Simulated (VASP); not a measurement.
Mg4Ge3N:

```
CELL_PARAMETERS angstrom
3.26398 0.00000 0.00000
-1.63199 2.82669 0.00000
0.00000 0.00000 15.54752
ATOMIC_POSITIONS crystal
Mg 0.33333 0.66667 0.93274
Mg 0.33333 0.66667 0.36450
Mg 0.66667 0.33333 0.06726
Mg 0.66667 0.33333 0.63550
Ge 0.00000 0.00000 0.50000
Ge 0.00000 0.00000 0.22492
Ge 0.00000 0.00000 0.77508
N 0.00000 0.00000 0.00000
```

The cell was generated, and may not be a known phase.

* Program: VASP 6.6.1
* Task: relaxation of cell and atoms
* Functional: PBE
* Potentials or basis: VASP PAW PBE potentials, release 64 (Mg, Ge_d, N)
* Cutoff: 600 eV
* k mesh: 12 × 12 × 2
* Occupations: gaussian, width 0.1 eV
* Spin: no spin polarisation

At the start: pressure -0.8 GPa; volume 17.93 Å³/atom.

Task: Where does the relaxation end?

Result: Over 16 steps the energy falls by 8.7 meV/atom and the volume is 17.74 Å³/atom (-1.0 %); space group P-3m1 (No. 164, to 0.1 Å) before and after.

The path:
| step | energy change (eV) | largest force (eV/Å) | pressure (GPa) | volume (Å³) |
| --- | --- | --- | --- | --- |
| 1 | 0.0000 | 0.1988 | -0.78 | 143.45 |
| 2 | -0.0479 | 0.1238 | 0.02 | 141.61 |
| 3 | -0.0576 | 0.1021 | 0.60 | 140.30 |
| 4 | -0.0577 | 0.1018 | 0.56 | 140.37 |
| 5 | -0.0626 | 0.0879 | 0.02 | 141.58 |
| 6 | -0.0633 | 0.0820 | -0.22 | 142.22 |
| 7 | -0.0651 | 0.0619 | -0.08 | 142.03 |
| 8 | -0.0653 | 0.0852 | 0.02 | 141.93 |
| 9 | -0.0669 | 0.0671 | 0.15 | 141.84 |
| 10 | -0.0684 | 0.0416 | 0.08 | 141.71 |
| 11 | -0.0690 | 0.0086 | 0.19 | 141.46 |
| 12 | -0.0691 | 0.0077 | 0.19 | 141.54 |
| 13 | -0.0687 | 0.0522 | -0.25 | 142.47 |
| 14 | -0.0693 | 0.0136 | 0.00 | 141.87 |
| 15 | -0.0693 | 0.0132 | 0.04 | 141.86 |
| 16 | -0.0693 | 0.0072 | -0.01 | 141.95 |

Final structure:
```yaml
crystal:
  lattice:
    - [3.19804, 0.00000, 0.00000]
    - [-1.59902, 2.76959, 0.00000]
    - [0.00000, 0.00000, 16.02587]
  atoms:
    - { symbol: Mg, position: [0.33333, 0.66667, 0.93448] }
    - { symbol: Mg, position: [0.33333, 0.66667, 0.36037] }
    - { symbol: Mg, position: [0.66667, 0.33333, 0.06552] }
    - { symbol: Mg, position: [0.66667, 0.33333, 0.63963] }
    - { symbol: Ge, position: [0.00000, 0.00000, 0.50000] }
    - { symbol: Ge, position: [0.00000, 0.00000, 0.22165] }
    - { symbol: Ge, position: [0.00000, 0.00000, 0.77836] }
    - { symbol: N, position: [0.00000, 0.00000, 0.00000] }
```

Caveat: an odd number of electrons without spin polarisation forces a metal; a magnetic or distorted state may lie lower.

Time and hardware: the PBE cell relaxation behind this (8 atoms in its input) needed 55 min of wall time on one MPI rank of virtual AMD Turin. Launch command: `mpirun -np 1 vasp_std > vasp.out`. The host was shared with other jobs, which can slow a run.
